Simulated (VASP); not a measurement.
**GaS5: single point with PBE**

GaS5:

```
Ga S
1.0
     5.74765    0.00000    0.00000
     0.00000    5.74765    0.00000
     0.00000    0.00000    5.24287
Ga S
1 5
Direct
  0.00000 0.00000 0.50000
  0.50000 0.50000 0.00000
  0.20659 0.20659 0.00000
  0.79341 0.79341 0.00000
  0.79341 0.20659 0.00000
  0.20659 0.79341 0.00000
```

The cell was generated, and may not be a known phase.

| Quantity | Value |
| --- | --- |
| Program | VASP 6.6.1 |
| Task | single point |
| Functional | PBE |
| Potentials or basis | VASP PAW PBE potentials, release 64 (Ga_d, S) |
| Cutoff | 500 eV |
| k mesh | 3 × 3 × 3 |
| Occupations | gaussian, width 0.2 eV |
| Spin | no spin polarisation |
| Dipole correction | no |
| Further INCAR settings | ALGO = Normal; EDIFF = 1e-06; NBANDS = 30 |

| Item | Value |
| --- | --- |
| Pressure | 0.1 GPa |
| Largest force | 0.009 eV/Å |
| Band gap on the k mesh | zero (an odd number of electrons rules out a gap without spin polarisation) |

Forces on the atoms (eV/Å):
```
Ga   0.000  0.000  0.000
S    0.000  0.000  0.000
S   -0.006 -0.006  0.000
S    0.006  0.006  0.000
S    0.006 -0.006  0.000
S   -0.006  0.006  0.000
```

Stress tensor (GPa, compression positive):
```
 0.09  0.00  0.00
 0.00  0.09  0.00
 0.00  0.00 -0.02
```

Levels at points of the mesh, in eV from the Fermi level:
```
           k point  band 19  band 20  band 21  band 22  band 23  band 24
(0.00, 0.00, 0.00)    -1.94    -0.41     0.06     0.06     1.66     2.49
```

It took 88 s on 1 thread of Intel(R) Xeon(R) Processor (Emerald Rapids) (shared host), peak memory 0.25 GiB.

Caveat: the k points lie up to 0.40 Å⁻¹ apart, too coarse for converged energies and pressures of a metal; an odd number of electrons without spin polarisation forces a metal; a magnetic or distorted state may lie lower.
